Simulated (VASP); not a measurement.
# Zr (P6_3/mmc) in VASP: a series of runs

Runs on Zr. Level: PBE. Tasks: single point, relaxation of cell and atoms.

Everything below comes from runs of VASP 6.6.1. Logs are shortened: lines on timing, memory, paths and dates and some standing lists are left out, and cuts for length are marked.

## 1. The cell of the first run

It takes space group P6_3/mmc (No. 194, hexagonal). Conventional cell: a = 3.239 Å, b = 3.239 Å, c = 5.155 Å, α = 90.00°, β = 90.00°, γ = 120.00°. Zr (site symmetry -6m2) has 12 Zr at 3.18 to 3.24 Å within 4.2 Å.

## 2. Single point, PBE

INCAR

```
PREC = Accurate
ENCUT = 500
EDIFF = 1E-6
ISMEAR = -1
SIGMA = 0.05
LREAL = F
LASPH = T
NELM = 120
ALGO = Normal
ISIF = 2
LWAVE = F
LCHARG = F
GGA = PE
NBANDS = 19
GGA_COMPAT = F
```

KPOINTS

```
Automatic mesh
0
Gamma
  7 7 4
```

POSCAR

```
Zr
1.0
    3.2389700114      0.0000000000      0.0000000000
   -1.6194850057      2.8050303120      0.0000000000
    0.0000000000      0.0000000000      5.1549030477
Zr
2
Direct
    0.3333333333      0.6666666667      0.2500000000
    0.6666666667      0.3333333333      0.7500000000
```

Potentials or basis: VASP PAW PBE potentials, release 64 (Zr_sv).

Started as:

```
$ cat potpaw_PBE.64/Zr_sv/POTCAR > POTCAR
$ mpirun -np 1 vasp_std > vasp.out
```

OUTCAR:

```text
PREC = Accurate
   ENCUT = 500
   EDIFF = 1E-6
   ISMEAR = -1
   LREAL = F
   LASPH = T
   NELM = 120
   ISIF = 2
   GGA = PE

 ion  position               nearest neighbor table
   1  0.333  0.667  0.250-   2 3.18   2 3.18   2 3.18   2 3.18   2 3.18   2 3.18
   2  0.667  0.333  0.750-   1 3.18   1 3.18   1 3.18   1 3.18   1 3.18   1 3.18

  LATTYP: Found a hexagonal cell.
 ALAT       =     3.2389700114
 C/A-ratio  =     1.5915254015

  Lattice vectors:

 A1 = (   3.2389700114,   0.0000000000,   0.0000000000)
 A2 = (  -1.6194850057,   2.8050303120,   0.0000000000)
 A3 = (   0.0000000000,   0.0000000000,   5.1549030477)

Analysis of symmetry for initial positions (statically):
=====================================================================
 Subroutine PRICEL returns:
 Original cell was already a primitive cell.

 Routine SETGRP: Setting up the symmetry group for a
 hexagonal supercell.

 Subroutine GETGRP returns: Found 24 space group operations
 (whereof 12 operations were pure point group operations)
 out of a pool of 24 trial point group operations.

The static configuration has the point symmetry D_3d.
 The point group associated with its full space group is D_6h.

Analysis of symmetry for dynamics (positions and initial velocities):
=====================================================================
 Subroutine PRICEL returns:
 Original cell was already a primitive cell.

 Routine SETGRP: Setting up the symmetry group for a
 hexagonal supercell.

 Subroutine GETGRP returns: Found 24 space group operations
 (whereof 12 operations were pure point group operations)
 out of a pool of 24 trial point group operations.

The dynamic configuration has the point symmetry D_3d.
 The point group associated with its full space group is D_6h.

 Subroutine INISYM returns: Found 24 space group operations
 (whereof 12 operations are pure point group operations),
 and found     1 'primitive' translations

----------------------------------------------------------------------------------------

                                     Primitive cell

  volume of cell :      46.8344

  direct lattice vectors                    reciprocal lattice vectors
     3.238970011  0.000000000  0.000000000     0.308740123  0.178251193  0.000000000
    -1.619485006  2.805030312  0.000000000     0.000000000  0.356502386  0.000000000
     0.000000000  0.000000000  5.154903048     0.000000000  0.000000000  0.193990069

  length of vectors
     3.238970011  3.238970011  5.154903048     0.356502386  0.356502386  0.193990069

  position of ions in fractional coordinates (direct lattice)
     0.333333333  0.666666667  0.250000000
     0.666666667  0.333333333  0.750000000

  ion indices of the primitive-cell ions
   primitive index   ion index
                 1           1
                 2           2

----------------------------------------------------------------------------------------

 KPOINTS: Automatic mesh

Automatic generation of k-mesh.
 Grid dimensions read from file:
 generate k-points for:    7    7    4

 Generating k-lattice:

  Cartesian coordinates                     Fractional coordinates (reciprocal lattice)
     0.044105732  0.025464456  0.000000000     0.142857143  0.000000000  0.000000000
     0.000000000  0.050928912  0.000000000     0.000000000  0.142857143  0.000000000
     0.000000000  0.000000000  0.048497517     0.000000000  0.000000000  0.250000000

  Length of vectors
     0.050928912  0.050928912  0.048497517

  Shift w.r.t. Gamma in fractional coordinates (k-lattice)
     0.000000000  0.000000000  0.000000000

 Subroutine IBZKPT returns following result:
 ===========================================

 Found     24 irreducible k-points:

 Following reciprocal coordinates:
            Coordinates               Weight
  0.000000  0.000000  0.000000      1.000000
  0.142857  0.000000  0.000000      6.000000
  0.285714  0.000000  0.000000      6.000000
  0.428571  0.000000  0.000000      6.000000
  0.142857  0.142857  0.000000      6.000000
  0.285714  0.142857  0.000000     12.000000
[... 16 lines left out ...]
  0.428571  0.142857  0.500000      6.000000
  0.285714  0.285714  0.500000      6.000000
   k-points           NKPTS =     24   k-points in BZ     NKDIM =     24   number of bands    NBANDS=     19
   number of dos      NEDOS =    301   number of ions     NIONS =      2
   total plane-waves  NPLWV =  23040
   dimension x,y,z NGX =    24 NGY =   24 NGZ =   40
   dimension x,y,z NGXF=    48 NGYF=   48 NGZF=   80
   ions per type =               2
   NGX,Y,Z   is equivalent  to a cutoff of  12.32, 12.32, 12.90 a.u.
   NGXF,Y,Z  is equivalent  to a cutoff of  24.64, 24.64, 25.80 a.u.
 SYSTEM =  unknown system
   PREC   = accura    normal or accurate (medium, high low for compatibility)
   ISTART =      0    job   : 0-new  1-cont  2-samecut
   ICHARG =      2    charge: 1-file 2-atom 10-const
   ISPIN  =      1    spin polarized calculation?
   LNONCOLLINEAR =      F non collinear calculations
   LSORBIT =      F    spin-orbit coupling
   LASPH  =      T    aspherical Exc in radial PAW
   ENCUT  =  500.0 eV  36.75 Ry    6.06 a.u.   5.91  5.91  9.40*2*pi/ulx,y,z
   NELM   =    120;   NELMIN=  2; NELMDL= -5     # of ELM steps
   EDIFF  = 0.1E-05   stopping-criterion for ELM
   LREAL  =      F    real-space projection
[... 7 lines left out ...]
   TEBEG  =    0.0;   TEEND  =   0.0 temperature during run
   PSTRESS=    0.0 pullay stress
   NELECT =      24.0000    total number of electrons
   NUPDOWN=      -1.0000    fix difference up-down
   EMIN   =  10.00;   EMAX   =-10.00  energy-range for DOS
   EFERMI =   0.00;   METHOD = LEGACY
   ISMEAR =    -1;   SIGMA  =   0.05  broadening in eV -4-tet -1-fermi 0-gaus
   EFERMI_NEDOS =   21; number of points for ismear=-14 and -15
   IALGO  =     38    algorithm
   IMIX   =      4    mixing-type and parameters
     AMIX     =   0.40;   BMIX     =  1.00
     AMIX_MAG =   1.60;   BMIX_MAG =  1.00
  volume/ion in A,a.u.               =      23.42       158.03
  Fermi-wavevector in a.u.,A,eV,Ry     =   1.310057  2.475649 23.350996  1.716250
  Thomas-Fermi vector in A             =   2.440614
   LORBIT       =      0    0 simple, 1 ext, 2 COOP (PROOUT), +10 PAW based schemes
   GGA     = PE    functional components
   LHFCALC =     F    Hartree Fock is set to
   AEXX    =    0.0000 exact exchange contribution
   IVDW    =     0    specifies the selected vdW correction
   LEPSILON=     F    determine dielectric tensor
   LRPA    =     F    only Hartree local field effects (RPA)
 non-spin polarized calculation
  energy-cutoff  :      500.00
  volume of cell :       46.83
 maximum number of plane-waves:      1199
 NGX is ok and might be reduce to    24

 number of electron      24.0000000 magnetization

 Free energy of the ion-electron system (eV)
  ---------------------------------------------------
  ext. energy  EPLUGINS =         0.00000000
  ---------------------------------------------------
  free energy    TOTEN  =       -17.04486953 eV

  energy without entropy =      -17.02351932  energy(sigma->0) =      -17.03419442

 E-fermi :   8.9984     XC(G=0): -11.0551

 val. band max:        8.9797235813   @ k =   0.0000   0.0000   0.5000
 cond. band min:       9.0027269426   @ k =   0.2857   0.2857   0.2500
 fundamental gap:      0.0230033613
 Fermi energy:         8.9984423330

 k-point     1 :       0.0000    0.0000    0.0000
  band No.  band energies     occupation
      1     -39.9177      2.00000
      2     -39.7665      2.00000
      3     -18.4312      2.00000
      4     -17.5774      2.00000
      5     -17.5774      2.00000
      6     -17.4421      2.00000
[... 11 lines left out ...]
     18      11.0523      0.00000
     19      13.3343      0.00000

 k-point     2 :       0.1429    0.0000    0.0000
  band No.  band energies     occupation
      1     -39.8959      2.00000
      2     -39.7579      2.00000
      3     -18.3714      2.00000
      4     -17.7059      2.00000
      5     -17.6190      2.00000
      6     -17.5697      2.00000
[... 11 lines left out ...]
     18      10.9650      0.00000
     19      13.6351      0.00000

 k-point     3 :       0.2857    0.0000    0.0000
  band No.  band energies     occupation
      1     -39.8436      2.00000
      2     -39.7414      2.00000
      3     -18.2160      2.00000
      4     -17.9939      2.00000
      5     -17.8479      2.00000
      6     -17.7062      2.00000
[... 11 lines left out ...]
     18      12.2692      0.00000
     19      14.0157      0.00000

 k-point     4 :       0.4286    0.0000    0.0000
  band No.  band energies     occupation
      1     -39.7941      2.00000
      2     -39.7352      2.00000
      3     -18.2223      2.00000
      4     -18.0567      2.00000
      5     -18.0429      2.00000
      6     -17.7721      2.00000
[... 11 lines left out ...]
     18      13.8507      0.00000
     19      14.1783      0.00000

 k-point     5 :       0.1429    0.1429    0.0000
  band No.  band energies     occupation
      1     -39.8587      2.00000
      2     -39.7454      2.00000
      3     -18.2633      2.00000
      4     -17.8648      2.00000
      5     -17.8281      2.00000
      6     -17.6462      2.00000
[... 11 lines left out ...]
     18      12.1069      0.00000
     19      13.7854      0.00000

 k-point     6 :       0.2857    0.1429    0.0000
  band No.  band energies     occupation
      1     -39.8065      2.00000
      2     -39.7353      2.00000
      3     -18.1061      2.00000
      4     -18.0906      2.00000
      5     -17.9952      2.00000
      6     -17.7794      2.00000
[... 11 lines left out ...]
     18      13.8887      0.00000
     19      13.9038      0.00000

 k-point     7 :       0.4286    0.1429    0.0000
  band No.  band energies     occupation
      1     -39.7768      2.00000
      2     -39.7371      2.00000
      3     -18.2176      2.00000
      4     -18.0511      2.00000
      5     -17.9719      2.00000
      6     -17.8511      2.00000
[... 11 lines left out ...]
     18      13.9158      0.00000
     19      15.1861      0.00000

 k-point     8 :       0.2857    0.2857    0.0000
  band No.  band energies     occupation
      1     -39.7674      2.00000
      2     -39.7396      2.00000
      3     -18.1350      2.00000
      4     -18.0223      2.00000
      5     -17.9302      2.00000
      6     -17.9097      2.00000
[... 256 lines left out ...]
 k-point    20 :       0.4286    0.0000    0.5000
  band No.  band energies     occupation
      1     -39.7647      2.00000
      2     -39.7647      2.00000
      3     -18.3002      2.00000
      4     -18.3002      2.00000
      5     -17.6837      2.00000
      6     -17.6837      2.00000
[... 11 lines left out ...]
     18      13.7985      0.00000
     19      13.9001      0.00000

 k-point    21 :       0.1429    0.1429    0.5000
  band No.  band energies     occupation
      1     -39.8024      2.00000
      2     -39.8024      2.00000
      3     -18.0650      2.00000
      4     -18.0650      2.00000
      5     -17.6745      2.00000
      6     -17.6745      2.00000
[... 11 lines left out ...]
     18      12.7471      0.00000
     19      13.3642      0.00000

 k-point    22 :       0.2857    0.1429    0.5000
  band No.  band energies     occupation
      1     -39.7709      2.00000
      2     -39.7709      2.00000
      3     -18.2146      2.00000
      4     -18.2146      2.00000
      5     -17.7626      2.00000
      6     -17.7626      2.00000
[... 11 lines left out ...]
     18      13.5804      0.00000
     19      14.0859      0.00000

 k-point    23 :       0.4286    0.1429    0.5000
  band No.  band energies     occupation
      1     -39.7569      2.00000
      2     -39.7569      2.00000
      3     -18.2891      2.00000
      4     -18.2891      2.00000
      5     -17.8040      2.00000
      6     -17.8040      2.00000
[... 11 lines left out ...]
     18      13.5728      0.00000
     19      15.2199      0.00000

 k-point    24 :       0.2857    0.2857    0.5000
  band No.  band energies     occupation
      1     -39.7534      2.00000
      2     -39.7534      2.00000
      3     -18.2207      2.00000
      4     -18.2207      2.00000
      5     -17.9221      2.00000
      6     -17.9221      2.00000
[... 11 lines left out ...]
     18      13.4969      0.00000
     19      16.0990      0.00000

------------------------ aborting loop because EDIFF is reached ----------------------------------------

  FORCE on cell =-STRESS in cart. coord.  units (eV):
  Direction    XX          YY          ZZ          XY          YZ          ZX
  --------------------------------------------------------------------------------------
  -------------------------------------------------------------------------------------
  Total        0.0098020      0.0098020      0.0047811     -0.0000000     -0.0000000      0.0000000
  in kB        0.3353220      0.3353220      0.1635589     -0.0000000     -0.0000000      0.0000000
  external PRESSURE =       0.2780677 kB  Pullay stress =       0.0000000 kB

 VOLUME and BASIS-vectors are now :
 -----------------------------------------------------------------------------
  energy-cutoff  :      500.00
  volume of cell :       46.83
      direct lattice vectors                 reciprocal lattice vectors
     3.238970011  0.000000000  0.000000000     0.308740123  0.178251193  0.000000000
    -1.619485006  2.805030312  0.000000000     0.000000000  0.356502386  0.000000000
     0.000000000  0.000000000  5.154903048     0.000000000  0.000000000  0.193990069

 POSITION                                       TOTAL-FORCE (eV/Angst)
 -----------------------------------------------------------------------------------
     -0.00000      1.87002      1.28873         0.000000     -0.000000      0.000000
      1.61949      0.93501      3.86618        -0.000000      0.000000      0.000000
 -----------------------------------------------------------------------------------
    total drift:                               -0.000000      0.000000     -0.000000

  FREE ENERGIE OF THE ION-ELECTRON SYSTEM (eV)
  ---------------------------------------------------
  free  energy   TOTEN  =       -17.0448695276 eV

  energy  without entropy=      -17.0235193152  energy(sigma->0) =      -17.03419442
```

It took 8.5 s on 1 thread of Intel Xeon (Emerald Rapids), shared host; peak memory 0.16 GiB.

What came out:

* Free energy: -17.0449 eV
* Pressure: 0.0 GPa
* Band gap on the k mesh: zero (bands 12 and 13 overlap by 0.93 eV)

## 3. Relaxation of cell and atoms, PBE

This run uses another cell than the first one, of 23.28 Å³/atom.

INCAR

```
ALGO = Normal
EDIFF = 1E-7
EDIFFG = -0.01
ENCUT = 500
GGA = PE
GGA_COMPAT = False
IBRION = 2
ISIF = 3
ISMEAR = -1
LASPH = True
LCHARG = False
LREAL = False
LWAVE = False
NELM = 120
NELMIN = 4
NSW = 60
PREC = Accurate
SIGMA = 0.05
```

KPOINTS

```
k-points
0
Gamma
  7 7 4
```

POSCAR

```
Zr
1.0
    3.2320000000      0.0000000000      0.0000000000
   -1.6160000000      2.7989940000      0.0000000000
    0.0000000000      0.0000000000      5.1470000000
Zr
2
Direct
    0.3333333333      0.6666666667      0.2500000000
    0.6666666667      0.3333333333      0.7500000000
```

Potentials or basis: VASP PAW PBE potentials, release 64 (Zr_sv).

Started as:

```
$ cat potpaw_PBE.64/Zr_sv/POTCAR > POTCAR
$ mpirun -np 1 vasp_std > vasp.out
```

It took 37 s on 1 thread of Intel Xeon 8481C, shared host; peak memory 0.16 GiB.

It converged, with:

```
Free energy                           : -17.0448 eV
Relaxed volume                        : 23.42 Å³/atom
Relaxed cell                          : a = 3.239 Å, b = 3.239 Å, c = 5.157 Å, α = 90.00°, β = 90.00°, γ = 120.00°
Space group after relaxing (to 0.1 Å) : P6_3/mmc (No. 194)
Energy gained by relaxing             : 0.3 meV/atom
Ionic steps                           : 3
Pressure after relaxing               : 0.0 GPa
Band gap on the k mesh                : zero (bands 12 and 13 overlap by 0.93 eV)
```

Step by step:
| step | energy change (eV) | largest force (eV/Å) | pressure (GPa) | volume (Å³) |
| --- | --- | --- | --- | --- |
| 1 | 0.0000 | 0.0000 | 0.58 | 46.56 |
| 2 | 0.0000 | 0.0000 | -0.55 | 47.13 |
| 3 | -0.0005 | 0.0000 | 0.00 | 46.85 |

Final structure:
```xyz
2
Lattice="3.2389 0.0000 0.0000 -1.6194 2.8050 0.0000 0.0000 0.0000 5.1568" Properties=species:S:1:pos:R:3 pbc="T T T"
Zr    0.0000    1.8700    1.2892
Zr    1.6194    0.9350    3.8676
```

Levels at points of the mesh, in eV from the Fermi level:
| k point | band 8 | band 9 | band 10 | band 11 | band 12 | band 13 | band 14 | band 15 | band 16 |
| --- | --- | --- | --- | --- | --- | --- | --- | --- | --- |
| (0.00, 0.00, 0.00) | -26.44 | -5.72 | -3.08 | 0.79 | 0.79 | 0.95 | 1.08 | 1.48 | 1.48 |
| (0.00, 0.00, 0.50) | -26.51 | -4.01 | -4.01 | -0.02 | -0.02 | 0.70 | 0.70 | 0.70 | 0.70 |

PBE usually gives volumes a little too large and moduli too small. Zero-point motion and thermal expansion aren't in these numbers.

The gap in the log of VASP goes by the Fermi energy; the results here count the filled bands.